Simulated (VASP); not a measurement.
# CdS (P6_3mc) in VASP: single point with PBE

Aim: the single point of CdS with PBE.

All numbers are computed with VASP 6.6.1; they aren't measurements. Logs are shortened: lines on timing, memory, paths and dates and some standing lists are left out, and cuts for length are marked.

## Step 1: The cell of the first run

It takes space group P6_3mc (No. 186, hexagonal). The conventional cell has a = 4.196 Å, b = 4.196 Å, c = 6.830 Å, α = 90.00°, β = 90.00°, γ = 120.00°. Cd (site symmetry 3m) has 4 S at 2.57 Å within 3.4 Å. S (site symmetry 3m) has 4 Cd at 2.57 Å within 3.4 Å.

## Step 2: Single point, PBE

File INCAR:

```
PREC     = Accurate       # precision mode
ENCUT    = 500            # plane-wave cutoff, eV
EDIFF    = 1E-6           # SCF threshold, eV
ISMEAR   = 0              # smearing method
SIGMA    = 0.02           # smearing width, eV
LREAL    = F              # projectors in reciprocal space
LASPH    = T              # aspherical terms in the spheres
NELM     = 120            # most SCF steps
ALGO     = Normal         # electronic algorithm
ISIF     = 2              # what is computed and relaxed
LWAVE    = F              # write WAVECAR
LCHARG   = F              # write CHGCAR
GGA      = PE             # functional
NBANDS   = 26             # bands
GGA_COMPAT= F
```

File KPOINTS:

```
regular mesh
0
Gamma
  9 9 4
```

File POSCAR:

```
CdS
1.0
    4.1963020990      0.0000000000      0.0000000000
   -2.0981510495      3.6341042197      0.0000000000
    0.0000000000      0.0000000000      6.8304219190
Cd S
2 2
Direct
    0.3333333333      0.6666666667      0.0002356750
    0.6666666667      0.3333333333      0.5002356750
    0.3333333333      0.6666666667      0.3767643250
    0.6666666667      0.3333333333      0.8767643250
```

Potentials or basis: VASP PAW PBE potentials, release 64 (Cd, S).

Command:

```bash
$ cat potpaw_PBE.64/Cd/POTCAR potpaw_PBE.64/S/POTCAR > POTCAR
$ mpirun -np 1 vasp_std > vasp.out
```

OUTCAR:

```text
PREC = Accurate
   ENCUT = 500
   EDIFF = 1E-6
   ISMEAR = 0
   LREAL = F
   LASPH = T
   NELM = 120
   ISIF = 2
   GGA = PE

 ion  position               nearest neighbor table
   1  0.333  0.667  0.000-   4 2.57   4 2.57   4 2.57   3 2.57
   2  0.667  0.333  0.500-   3 2.57   3 2.57   3 2.57   4 2.57
   3  0.333  0.667  0.377-   2 2.57   2 2.57   2 2.57   1 2.57
   4  0.667  0.333  0.877-   1 2.57   1 2.57   1 2.57   2 2.57

  LATTYP: Found a hexagonal cell.
 ALAT       =     4.1963020990
 C/A-ratio  =     1.6277240670

  Lattice vectors:

 A1 = (   4.1963020990,   0.0000000000,   0.0000000000)
 A2 = (  -2.0981510495,   3.6341042197,   0.0000000000)
 A3 = (   0.0000000000,   0.0000000000,   6.8304219190)

Analysis of symmetry for initial positions (statically):
=====================================================================
 Subroutine PRICEL returns:
 Original cell was already a primitive cell.

 Routine SETGRP: Setting up the symmetry group for a
 hexagonal supercell.

 Subroutine GETGRP returns: Found 12 space group operations
 (whereof  6 operations were pure point group operations)
 out of a pool of 24 trial point group operations.

The static configuration has the point symmetry C_3v.
 The point group associated with its full space group is C_6v.

Analysis of symmetry for dynamics (positions and initial velocities):
=====================================================================
 Subroutine PRICEL returns:
 Original cell was already a primitive cell.

 Routine SETGRP: Setting up the symmetry group for a
 hexagonal supercell.

 Subroutine GETGRP returns: Found 12 space group operations
 (whereof  6 operations were pure point group operations)
 out of a pool of 24 trial point group operations.

The dynamic configuration has the point symmetry C_3v.
 The point group associated with its full space group is C_6v.

 Subroutine INISYM returns: Found 12 space group operations
 (whereof  6 operations are pure point group operations),
 and found     1 'primitive' translations

----------------------------------------------------------------------------------------

                                     Primitive cell

  volume of cell :     104.1626

  direct lattice vectors                    reciprocal lattice vectors
     4.196302099  0.000000000  0.000000000     0.238305054  0.137585487  0.000000000
    -2.098151050  3.634104220  0.000000000     0.000000000  0.275170975  0.000000000
     0.000000000  0.000000000  6.830421919     0.000000000  0.000000000  0.146403840

  length of vectors
     4.196302099  4.196302099  6.830421919     0.275170975  0.275170975  0.146403840

  position of ions in fractional coordinates (direct lattice)
     0.333333333  0.666666667  0.000235675
     0.666666667  0.333333333  0.500235675
     0.333333333  0.666666667  0.376764325
     0.666666667  0.333333333  0.876764325

  ion indices of the primitive-cell ions
   primitive index   ion index
                 1           1
                 2           2
                 3           3
                 4           4

----------------------------------------------------------------------------------------

 KPOINTS: regular mesh

Automatic generation of k-mesh.
 Grid dimensions read from file:
 generate k-points for:    9    9    4

 Generating k-lattice:

  Cartesian coordinates                     Fractional coordinates (reciprocal lattice)
     0.026478339  0.015287276  0.000000000     0.111111111  0.000000000  0.000000000
     0.000000000  0.030574553  0.000000000     0.000000000  0.111111111  0.000000000
     0.000000000  0.000000000  0.036600960     0.000000000  0.000000000  0.250000000

  Length of vectors
     0.030574553  0.030574553  0.036600960

  Shift w.r.t. Gamma in fractional coordinates (k-lattice)
     0.000000000  0.000000000  0.000000000

 Subroutine IBZKPT returns following result:
 ===========================================

 Found     36 irreducible k-points:

 Following reciprocal coordinates:
            Coordinates               Weight
  0.000000  0.000000  0.000000      1.000000
  0.111111  0.000000  0.000000      6.000000
  0.222222  0.000000  0.000000      6.000000
  0.333333  0.000000  0.000000      6.000000
  0.444444  0.000000  0.000000      6.000000
  0.111111  0.111111  0.000000      6.000000
[... 16 lines left out ...]
  0.333333  0.222222  0.250000     24.000000
  0.333333  0.333333  0.250000      4.000000
 [... further k-points ...]
   k-points           NKPTS =     36   k-points in BZ     NKDIM =     36   number of bands    NBANDS=     26
   number of dos      NEDOS =    301   number of ions     NIONS =      4
   total plane-waves  NPLWV =  51200
   dimension x,y,z NGX =    32 NGY =   32 NGZ =   50
   dimension x,y,z NGXF=    64 NGYF=   64 NGZF=  100
   ions per type =               2   2
   NGX,Y,Z   is equivalent  to a cutoff of  12.68, 12.68, 12.17 a.u.
   NGXF,Y,Z  is equivalent  to a cutoff of  25.36, 25.36, 24.34 a.u.
 SYSTEM =  unknown system
   PREC   = accura    normal or accurate (medium, high low for compatibility)
   ISTART =      0    job   : 0-new  1-cont  2-samecut
   ICHARG =      2    charge: 1-file 2-atom 10-const
   ISPIN  =      1    spin polarized calculation?
   LNONCOLLINEAR =      F non collinear calculations
   LSORBIT =      F    spin-orbit coupling
   LASPH  =      T    aspherical Exc in radial PAW
   ENCUT  =  500.0 eV  36.75 Ry    6.06 a.u.   7.65  7.65 12.45*2*pi/ulx,y,z
   NELM   =    120;   NELMIN=  2; NELMDL= -5     # of ELM steps
   EDIFF  = 0.1E-05   stopping-criterion for ELM
   LREAL  =      F    real-space projection
   EDIFFG = 0.1E-04   stopping-criterion for IOM
   NSW    =      0    number of steps for IOM
   IBRION =     -1    ionic relax: 0-MD 1-quasi-New 2-CG
   NFREE  =      0    steps in history (QN), initial steepest desc. (CG)
   ISIF   =      2    stress and relaxation
   ISYM   =      2    0-nonsym 1-usesym 2-fastsym
   POTIM  = 0.5000    time-step for ionic-motion
   TEBEG  =    0.0;   TEEND  =   0.0 temperature during run
   PSTRESS=    0.0 pullay stress
   NELECT =      36.0000    total number of electrons
   NUPDOWN=      -1.0000    fix difference up-down
   EMIN   =  10.00;   EMAX   =-10.00  energy-range for DOS
   EFERMI =   0.00;   METHOD = LEGACY
   ISMEAR =     0;   SIGMA  =   0.02  broadening in eV -4-tet -1-fermi 0-gaus
   EFERMI_NEDOS =   21; number of points for ismear=-14 and -15
   IALGO  =     38    algorithm
   IMIX   =      4    mixing-type and parameters
     AMIX     =   0.40;   BMIX     =  1.00
     AMIX_MAG =   1.60;   BMIX_MAG =  1.00
  volume/ion in A,a.u.               =      26.04       175.73
  Fermi-wavevector in a.u.,A,eV,Ry     =   1.148872  2.171054 17.958434  1.319908
  Thomas-Fermi vector in A             =   2.285545
   LORBIT       =      0    0 simple, 1 ext, 2 COOP (PROOUT), +10 PAW based schemes
   GGA     = PE    functional components
   LHFCALC =     F    Hartree Fock is set to
   AEXX    =    0.0000 exact exchange contribution
   IVDW    =     0    specifies the selected vdW correction
   LEPSILON=     F    determine dielectric tensor
   LRPA    =     F    only Hartree local field effects (RPA)
 non-spin polarized calculation
 Gauss-broadening in eV      SIGMA  =   0.02
  energy-cutoff  :      500.00
  volume of cell :      104.16
 maximum number of plane-waves:      2677
 NGX is ok and might be reduce to    32

 number of electron      36.0000000 magnetization

 Free energy of the ion-electron system (eV)
  ---------------------------------------------------
  ext. energy  EPLUGINS =         0.00000000
  ---------------------------------------------------
  free energy    TOTEN  =       -12.29938912 eV

  energy without entropy =      -12.29938912  energy(sigma->0) =      -12.29938912

 E-fermi :   1.0074     XC(G=0):  -8.9188

 val. band max:        0.9105787242   @ k =   0.0000   0.0000   0.0000
 cond. band min:       2.0230561746   @ k =   0.0000   0.0000   0.0000
 fundamental gap:      1.1124774504
 Fermi energy:         1.0074463092

 k-point     1 :       0.0000    0.0000    0.0000
  band No.  band energies     occupation
      1     -11.1774      2.00000
      2     -10.7900      2.00000
      3      -6.6373      2.00000
      4      -6.6317      2.00000
      5      -6.6317      2.00000
      6      -6.5574      2.00000
[... 18 lines left out ...]
     25       8.4593      0.00000
     26       8.4604      0.00000

 k-point     2 :       0.1111    0.0000    0.0000
  band No.  band energies     occupation
      1     -11.1377      2.00000
      2     -10.7725      2.00000
      3      -6.6255      2.00000
      4      -6.6156      2.00000
      5      -6.5993      2.00000
      6      -6.5388      2.00000
[... 18 lines left out ...]
     25       8.3797      0.00000
     26       8.7126      0.00000

 k-point     3 :       0.2222    0.0000    0.0000
  band No.  band energies     occupation
      1     -11.0341      2.00000
      2     -10.7308      2.00000
      3      -6.5911      2.00000
      4      -6.5791      2.00000
      5      -6.5136      2.00000
      6      -6.4784      2.00000
[... 18 lines left out ...]
     25       8.6464      0.00000
     26       9.3921      0.00000

 k-point     4 :       0.3333    0.0000    0.0000
  band No.  band energies     occupation
      1     -10.9074      2.00000
      2     -10.6916      2.00000
      3      -6.5609      2.00000
      4      -6.5473      2.00000
      5      -6.4334      2.00000
      6      -6.4147      2.00000
[... 18 lines left out ...]
     25       9.2163      0.00000
     26       9.5939      0.00000
[... 496 lines left out ...]
      1     -10.8185      2.00000
      2     -10.7005      2.00000
      3      -6.5361      2.00000
      4      -6.5136      2.00000
      5      -6.4388      2.00000
      6      -6.4187      2.00000
[... 18 lines left out ...]
     25       8.8307      0.00000
     26       9.8431      0.00000

 k-point    23 :       0.3333    0.2222    0.2500
  band No.  band energies     occupation
      1     -10.7479      2.00000
      2     -10.6889      2.00000
      3      -6.5340      2.00000
      4      -6.4859      2.00000
      5      -6.4268      2.00000
      6      -6.3912      2.00000
[... 18 lines left out ...]
     25       9.4303      0.00000
     26      10.0524      0.00000

 k-point    24 :       0.3333    0.3333    0.2500
  band No.  band energies     occupation
      1     -10.7045      2.00000
      2     -10.7045      2.00000
      3      -6.5378      2.00000
      4      -6.4447      2.00000
      5      -6.4447      2.00000
      6      -6.3838      2.00000
[... 18 lines left out ...]
     25      10.1675      0.00000
     26      10.2032      0.00000

 [... further k-points ...]

------------------------ aborting loop because EDIFF is reached ----------------------------------------

  FORCE on cell =-STRESS in cart. coord.  units (eV):
  Direction    XX          YY          ZZ          XY          YZ          ZX
  --------------------------------------------------------------------------------------
  -------------------------------------------------------------------------------------
  Total        0.1793173      0.1793173      0.1715375      0.0000000      0.0000000     -0.0000000
  in kB        2.7581707      2.7581707      2.6385052      0.0000000      0.0000000     -0.0000000
  external PRESSURE =       2.7182822 kB  Pullay stress =       0.0000000 kB

 VOLUME and BASIS-vectors are now :
 -----------------------------------------------------------------------------
  energy-cutoff  :      500.00
  volume of cell :      104.16
      direct lattice vectors                 reciprocal lattice vectors
     4.196302099  0.000000000  0.000000000     0.238305054  0.137585487  0.000000000
    -2.098151050  3.634104220  0.000000000     0.000000000  0.275170975  0.000000000
     0.000000000  0.000000000  6.830421919     0.000000000  0.000000000  0.146403840

 POSITION                                       TOTAL-FORCE (eV/Angst)
 -----------------------------------------------------------------------------------
     -0.00000      2.42274      0.00161        -0.000000      0.000000      0.000802
      2.09815      1.21137      3.41682         0.000000     -0.000000      0.000802
     -0.00000      2.42274      2.57346         0.000000     -0.000000     -0.000802
      2.09815      1.21137      5.98867        -0.000000      0.000000     -0.000802
 -----------------------------------------------------------------------------------
    total drift:                               -0.000000      0.000000     -0.000290

  FREE ENERGIE OF THE ION-ELECTRON SYSTEM (eV)
  ---------------------------------------------------
  free  energy   TOTEN  =       -12.2993891167 eV

  energy  without entropy=      -12.2993891167  energy(sigma->0) =      -12.29938912
```

Wall time 59 s (1 thread of Intel Xeon (Emerald Rapids), shared host); peak memory 0.25 GiB.

What came out:

```
Free energy            : -12.2994 eV
Pressure               : 0.3 GPa
Band gap on the k mesh : 1.11 eV
```

Levels at points of the mesh, in eV from the valence-band top:
| k point | band 16 | band 17 | band 18 | band 19 | band 20 | band 21 |
| --- | --- | --- | --- | --- | --- | --- |
| (0.00, 0.00, 0.00) | -0.04 | 0.00 | 0.00 | 1.11 | 2.74 | 6.48 |
| (0.00, 0.00, 0.50) | -0.36 | -0.36 | -0.36 | 2.76 | 2.76 | 6.14 |
